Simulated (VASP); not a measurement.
A run of VASP 6.6.1:

INCAR

```
PREC = Accurate
ENCUT = 400
EDIFF = 1E-6
ISMEAR = 0
SIGMA = 0.05
LREAL = False
LASPH = True
NELM = 120
ALGO = Normal
ISIF = 2
LWAVE = False
LCHARG = False
LDIPOL = True
IDIPOL = 3
DIPOL = 0.5 0.5 0.389
GGA = PE
IVDW = 12
NBANDS = 26
GGA_COMPAT = False
NELMDL = -8
```

KPOINTS

```
regular mesh
0
Gamma
  6 6 1
```

Contents of POSCAR:

```
GaSb
1.0
    4.3491655765      0.0000000000      0.0000000000
   -2.1745827882      3.7664878745      0.0000000000
    0.0000000000      0.0000000000     18.9102903910
Ga Sb
2 2
Direct
    0.3333333333      0.6666666667      0.2752546411
    0.5000000000      1.0000000000      0.5399330301
    0.6666666667      0.3333333333      0.2379656741
    0.8333333333      0.6666666667      0.5026440630
```

Potentials or basis: VASP PAW PBE potentials, release 64 (Ga_d, Sb).

The run is started by

```console
$ cat potpaw_PBE.64/Ga_d/POTCAR potpaw_PBE.64/Sb/POTCAR > POTCAR
$ mpirun -np 1 vasp_std > vasp.out
```

Hardware: 1 thread of Intel(R) Xeon(R) Platinum 8259CL CPU @ 2.50GHz (Skylake/Cascade Lake) (shared host).

Task: How long does it take, and how much memory?

Result: Run time: 120 s on 1 thread of Intel(R) Xeon(R) Platinum 8259CL CPU @ 2.50GHz (Skylake/Cascade Lake) (shared host), peak memory 0.32 GiB. Counts: scf iterations 23, k points 13.
